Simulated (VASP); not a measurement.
# MnAs (Pnma) in VASP: single point with PBEsol

Aim: the single point of MnAs with PBEsol.

Program: VASP 6.6.1. These are calculated values, not measurements. Logs are shortened: lines on timing, memory, paths and dates and some standing lists are left out, and cuts for length are marked.

## 1. The cell of the first run

It takes space group Pnma (No. 62, orthorhombic). Conventional cell: a = 5.806 Å, b = 3.726 Å, c = 6.460 Å, α = 90.00°, β = 90.00°, γ = 90.00°. As (site symmetry m) has 6 Mn at 2.55 to 2.65 Å and 2 As at 3.38 Å within 3.4 Å. Within 3.5 Å of Mn (site symmetry m) lie 6 As at 2.55 to 2.65 Å and 4 Mn at 2.92 to 3.43 Å.

## 2. Single point, PBEsol

The input, INCAR:

```
SYSTEM = MnAs
PREC = Accurate
ENCUT = 520
EDIFF = 1E-6
ISMEAR = -5
SIGMA = 0.1
LREAL = .False.
LASPH = .True.
NELM = 80
ALGO = Normal
ISIF = 2
LWAVE = .False.
LCHARG = .True.
GGA = PS
LELF = .True.
LVHAR = .True.
NBANDS = 46
```

The input, KPOINTS:

```
Automatic mesh
0
Gamma
  5 7 4
  0 0 0
```

The input, POSCAR:

```
MnAs
1.0
    5.8064837800      0.0000000000      0.0000000000
    0.0000000000      3.7257391700      0.0000000000
    0.0000000000      0.0000000000      6.4596523400
As Mn
4 4
Direct
    0.2745000000      0.2500000000      0.9184000000
    0.2255000000      0.7500000000      0.4184000000
    0.7745000000      0.2500000000      0.5816000000
    0.7255000000      0.7500000000      0.0816000000
    0.9953000000      0.2500000000      0.2229000000
    0.5047000000      0.7500000000      0.7229000000
    0.4953000000      0.2500000000      0.2771000000
    0.0047000000      0.7500000000      0.7771000000
```

Potentials or basis: VASP PAW PBE potentials, release 64 (As, Mn_pv).

Run with:

```sh
> cat potpaw_PBE.64/As/POTCAR potpaw_PBE.64/Mn_pv/POTCAR > POTCAR
> mpirun -np 1 vasp_std > vasp.out
```

OUTCAR:

```text
SYSTEM = MnAs
   PREC = Accurate
   ENCUT = 520
   EDIFF = 1E-6
   ISMEAR = -5
   LREAL = .False.
   LASPH = .True.
   NELM = 80
   ISIF = 2
   GGA = PS

 ion  position               nearest neighbor table
   1  0.275  0.250  0.918-   5 2.55   8 2.60   8 2.60   6 2.62   6 2.62   7 2.65
   2  0.225  0.750  0.418-   6 2.55   7 2.60   7 2.60   5 2.62   5 2.62   8 2.65
   3  0.775  0.250  0.582-   7 2.55   6 2.60   6 2.60   8 2.62   8 2.62   5 2.65
   4  0.725  0.750  0.082-   8 2.55   5 2.60   5 2.60   7 2.62   7 2.62   6 2.65
   5  0.995  0.250  0.223-   1 2.55   4 2.60   4 2.60   2 2.62   2 2.62   3 2.65   7 2.92   7 2.92

   6  0.505  0.750  0.723-   2 2.55   3 2.60   3 2.60   1 2.62   1 2.62   4 2.65   8 2.92   8 2.92

   7  0.495  0.250  0.277-   3 2.55   2 2.60   2 2.60   4 2.62   4 2.62   1 2.65   5 2.92   5 2.92

   8  0.005  0.750  0.777-   4 2.55   1 2.60   1 2.60   3 2.62   3 2.62   2 2.65   6 2.92   6 2.92

  LATTYP: Found a simple orthorhombic cell.
 ALAT       =     3.7257391700
 B/A-ratio  =     1.5584783355
 C/A-ratio  =     1.7337908118

  Lattice vectors:

 A1 = (   0.0000000000,  -3.7257391700,   0.0000000000)
 A2 = (   5.8064837800,   0.0000000000,   0.0000000000)
 A3 = (   0.0000000000,   0.0000000000,   6.4596523400)

Analysis of symmetry for initial positions (statically):
=====================================================================
 Subroutine PRICEL returns:
 Original cell was already a primitive cell.

 Routine SETGRP: Setting up the symmetry group for a
 simple orthorhombic supercell.

 Subroutine GETGRP returns: Found  8 space group operations
 (whereof  2 operations were pure point group operations)
 out of a pool of  8 trial point group operations.

The static configuration has the point symmetry S_2 .
 The point group associated with its full space group is D_2h.

Analysis of symmetry for dynamics (positions and initial velocities):
=====================================================================
 Subroutine PRICEL returns:
 Original cell was already a primitive cell.

 Routine SETGRP: Setting up the symmetry group for a
 simple orthorhombic supercell.

 Subroutine GETGRP returns: Found  8 space group operations
 (whereof  2 operations were pure point group operations)
 out of a pool of  8 trial point group operations.

The dynamic configuration has the point symmetry S_2 .
 The point group associated with its full space group is D_2h.

 Subroutine INISYM returns: Found  8 space group operations
 (whereof  2 operations are pure point group operations),
 and found     1 'primitive' translations

----------------------------------------------------------------------------------------

                                     Primitive cell

  volume of cell :     139.7445

  direct lattice vectors                    reciprocal lattice vectors
     5.806483780  0.000000000  0.000000000     0.172221268  0.000000000  0.000000000
     0.000000000  3.725739170  0.000000000     0.000000000  0.268403115  0.000000000
     0.000000000  0.000000000  6.459652340     0.000000000  0.000000000  0.154807093

  length of vectors
     5.806483780  3.725739170  6.459652340     0.172221268  0.268403115  0.154807093

  position of ions in fractional coordinates (direct lattice)
     0.274500000  0.250000000  0.918400000
     0.225500000  0.750000000  0.418400000
     0.774500000  0.250000000  0.581600000
     0.725500000  0.750000000  0.081600000
     0.995300000  0.250000000  0.222900000
     0.504700000  0.750000000  0.722900000
     0.495300000  0.250000000  0.277100000
     0.004700000  0.750000000  0.777100000

  ion indices of the primitive-cell ions
   primitive index   ion index
                 1           1
                 2           2
                 3           3
                 4           4
                 5           5
                 6           6
                 7           7
                 8           8

----------------------------------------------------------------------------------------

 KPOINTS: Automatic mesh

Automatic generation of k-mesh.
 Grid dimensions read from file:
 generate k-points for:    5    7    4

 Generating k-lattice:

  Cartesian coordinates                     Fractional coordinates (reciprocal lattice)
     0.034444254  0.000000000  0.000000000     0.200000000  0.000000000  0.000000000
     0.000000000  0.038343302  0.000000000     0.000000000  0.142857143  0.000000000
     0.000000000  0.000000000  0.038701773     0.000000000  0.000000000  0.250000000

  Length of vectors
     0.034444254  0.038343302  0.038701773

  Shift w.r.t. Gamma in fractional coordinates (k-lattice)
     0.000000000  0.000000000  0.000000000

 TETIRR: Found    414 inequivalent tetrahedra from      840

 Subroutine IBZKPT returns following result:
 ===========================================

 Found     36 irreducible k-points:

 Following reciprocal coordinates:
            Coordinates               Weight
  0.000000  0.000000  0.000000      1.000000
  0.200000  0.000000  0.000000      2.000000
  0.400000  0.000000  0.000000      2.000000
  0.000000  0.142857  0.000000      2.000000
  0.200000  0.142857  0.000000      4.000000
  0.400000  0.142857  0.000000      4.000000
[... 16 lines left out ...]
  0.200000  0.428571  0.250000      8.000000
  0.400000  0.428571  0.250000      8.000000
 [... further k-points ...]
   k-points           NKPTS =     36   k-points in BZ     NKDIM =     36   number of bands    NBANDS=     46
   number of dos      NEDOS =    301   number of ions     NIONS =      8
   total plane-waves  NPLWV =  64512
   dimension x,y,z NGX =    48 NGY =   28 NGZ =   48
   dimension x,y,z NGXF=    96 NGYF=   56 NGZF=   96
   ions per type =               4   4
   NGX,Y,Z   is equivalent  to a cutoff of  13.74, 12.49, 12.35 a.u.
   NGXF,Y,Z  is equivalent  to a cutoff of  27.49, 24.99, 24.71 a.u.
 SYSTEM =  MnAs
   PREC   = accura    normal or accurate (medium, high low for compatibility)
   ISTART =      0    job   : 0-new  1-cont  2-samecut
   ICHARG =      2    charge: 1-file 2-atom 10-const
   ISPIN  =      1    spin polarized calculation?
   LNONCOLLINEAR =      F non collinear calculations
   LSORBIT =      F    spin-orbit coupling
   LASPH  =      T    aspherical Exc in radial PAW
   ENCUT  =  520.0 eV  38.22 Ry    6.18 a.u.  10.80  6.93 12.01*2*pi/ulx,y,z
   NELM   =     80;   NELMIN=  2; NELMDL= -5     # of ELM steps
   EDIFF  = 0.1E-05   stopping-criterion for ELM
   LREAL  =      F    real-space projection
   EDIFFG = 0.1E-04   stopping-criterion for IOM
   NSW    =      0    number of steps for IOM
   IBRION =     -1    ionic relax: 0-MD 1-quasi-New 2-CG
   NFREE  =      0    steps in history (QN), initial steepest desc. (CG)
   ISIF   =      2    stress and relaxation
   ISYM   =      2    0-nonsym 1-usesym 2-fastsym
   POTIM  = 0.5000    time-step for ionic-motion
   TEBEG  =    0.0;   TEEND  =   0.0 temperature during run
   PSTRESS=    0.0 pullay stress
   NELECT =      72.0000    total number of electrons
   NUPDOWN=      -1.0000    fix difference up-down
   EMIN   =  10.00;   EMAX   =-10.00  energy-range for DOS
   EFERMI =   0.00;   METHOD = LEGACY
   ISMEAR =    -5;   SIGMA  =   0.10  broadening in eV -4-tet -1-fermi 0-gaus
   EFERMI_NEDOS =   21; number of points for ismear=-14 and -15
   IALGO  =     38    algorithm
   IMIX   =      4    mixing-type and parameters
     AMIX     =   0.40;   BMIX     =  1.00
     AMIX_MAG =   1.60;   BMIX_MAG =  1.00
  volume/ion in A,a.u.               =      17.47       117.88
  Fermi-wavevector in a.u.,A,eV,Ry     =   1.312424  2.480121 23.435436  1.722456
  Thomas-Fermi vector in A             =   2.442817
   LORBIT       =      0    0 simple, 1 ext, 2 COOP (PROOUT), +10 PAW based schemes
   GGA     = PS    functional components
   LHFCALC =     F    Hartree Fock is set to
   AEXX    =    0.0000 exact exchange contribution
   IVDW    =     0    specifies the selected vdW correction
   LEPSILON=     F    determine dielectric tensor
   LRPA    =     F    only Hartree local field effects (RPA)
 non-spin polarized calculation
 Fermi weights with tetrahedron method with Bloechl corrections
  energy-cutoff  :      520.00
  volume of cell :      139.74
 maximum number of plane-waves:      3780
 NGX is ok and might be reduce to    48
   NGX = 21   NGY = 13   NGZ = 25

 number of electron      71.9999993 magnetization

 Free energy of the ion-electron system (eV)
  ---------------------------------------------------
  ext. energy  EPLUGINS =         0.00000000
  ---------------------------------------------------
  free energy    TOTEN  =       -56.94102883 eV

  energy without entropy =      -56.94102883  energy(sigma->0) =      -56.94102883

 E-fermi :   5.8228     XC(G=0): -11.2154

 val. band max:        5.8315681220   @ k =   0.4000   0.2857   0.2500
 cond. band min:       5.7927131112   @ k =   0.0000   0.0000   0.0000
 fundamental gap:     -0.0388550107
 Fermi energy:         5.8228385255

 k-point     1 :       0.0000    0.0000    0.0000
  band No.  band energies     occupation
      1     -41.9022      2.00000
      2     -41.9006      2.00000
      3     -41.8291      2.00000
      4     -41.8285      2.00000
      5     -41.7174      2.00000
      6     -41.7140      2.00000
[... 38 lines left out ...]
     45       8.0092      0.00000
     46       9.3939      0.00000

 k-point     2 :       0.2000    0.0000    0.0000
  band No.  band energies     occupation
      1     -41.8952      2.00000
      2     -41.8937      2.00000
      3     -41.8361      2.00000
      4     -41.8353      2.00000
      5     -41.7166      2.00000
      6     -41.7133      2.00000
[... 38 lines left out ...]
     45       8.2412      0.00000
     46       8.9572      0.00000

 k-point     3 :       0.4000    0.0000    0.0000
  band No.  band energies     occupation
      1     -41.8769      2.00000
      2     -41.8756      2.00000
      3     -41.8543      2.00000
      4     -41.8533      2.00000
      5     -41.7146      2.00000
      6     -41.7122      2.00000
[... 1018 lines left out ...]
     45       7.5757      0.00000
     46       8.1465      0.00000

 k-point    24 :       0.4000    0.4286    0.2500
  band No.  band energies     occupation
      1     -41.8758      2.00000
      2     -41.8755      2.00000
      3     -41.8534      2.00000
      4     -41.8532      2.00000
      5     -41.7183      2.00000
      6     -41.7178      2.00000
[... 38 lines left out ...]
     45       7.8637      0.00000
     46       8.4279      0.00000

 [... further k-points ...]

------------------------ aborting loop because EDIFF is reached ----------------------------------------

  FORCE on cell =-STRESS in cart. coord.  units (eV):
  Direction    XX          YY          ZZ          XY          YZ          ZX
  --------------------------------------------------------------------------------------
  -------------------------------------------------------------------------------------
  Total      -25.8261218    -22.5420598    -21.6747578     -0.0000000      0.0000000      0.0000000
  in kB     -296.0976547   -258.4457359   -248.5020787     -0.0000000      0.0000000      0.0000000
  external PRESSURE =    -267.6818231 kB  Pullay stress =       0.0000000 kB

 VOLUME and BASIS-vectors are now :
 -----------------------------------------------------------------------------
  energy-cutoff  :      520.00
  volume of cell :      139.74
      direct lattice vectors                 reciprocal lattice vectors
     5.806483780  0.000000000  0.000000000     0.172221268  0.000000000  0.000000000
     0.000000000  3.725739170  0.000000000     0.000000000  0.268403115  0.000000000
     0.000000000  0.000000000  6.459652340     0.000000000  0.000000000  0.154807093

 POSITION                                       TOTAL-FORCE (eV/Angst)
 -----------------------------------------------------------------------------------
      1.59388      0.93143      5.93254        -0.049019     -0.000000      0.042149
      1.30936      2.79430      2.70272         0.049019     -0.000000      0.042149
      4.49712      0.93143      3.75693        -0.049019     -0.000000     -0.042149
      4.21260      2.79430      0.52711         0.049019     -0.000000     -0.042149
      5.77919      0.93143      1.43986         0.194352     -0.000000     -0.366803
      2.93053      2.79430      4.66968        -0.194352      0.000000     -0.366803
      2.87595      0.93143      1.78997         0.194352     -0.000000      0.366803
      0.02729      2.79430      5.01980        -0.194352      0.000000      0.366803
 -----------------------------------------------------------------------------------
    total drift:                                0.000000      0.000000      0.000000

  FREE ENERGIE OF THE ION-ELECTRON SYSTEM (eV)
  ---------------------------------------------------
  free  energy   TOTEN  =       -56.9410288253 eV

  energy  without entropy=      -56.9410288253  energy(sigma->0) =      -56.94102883
```

Run time: 5.6 min. Hardware: 1 thread of Oxide Virtual Turin-like, shared host; peak memory 0.3 GiB.

Results:

```yaml
Free_energy: -56.9410 eV
Pressure: -26.8 GPa
Largest_force: 0.415 eV/Å
Band_gap_on_the_k_mesh: zero (bands 36 and 37 overlap by 0.09 eV)
```

Forces on the atoms (eV/Å):
```
As  -0.049  0.000  0.042
As   0.049  0.000  0.042
As  -0.049  0.000 -0.042
As   0.049  0.000 -0.042
Mn   0.194  0.000 -0.367
Mn  -0.194  0.000 -0.367
Mn   0.194  0.000  0.367
Mn  -0.194  0.000  0.367
```

Stress tensor (GPa, compression positive):
```
-29.61   0.00   0.00
  0.00 -25.84   0.00
  0.00   0.00 -24.85
```

Caveat: the cell stands under tension; the PAW data sets were made with another functional, which shifts forces and pressure a little; the run has no spin polarisation; tetrahedron occupations give inexact forces and stress in metals. Spin polarisation is off, so any magnetic state and its effect on volume and gap are missing.
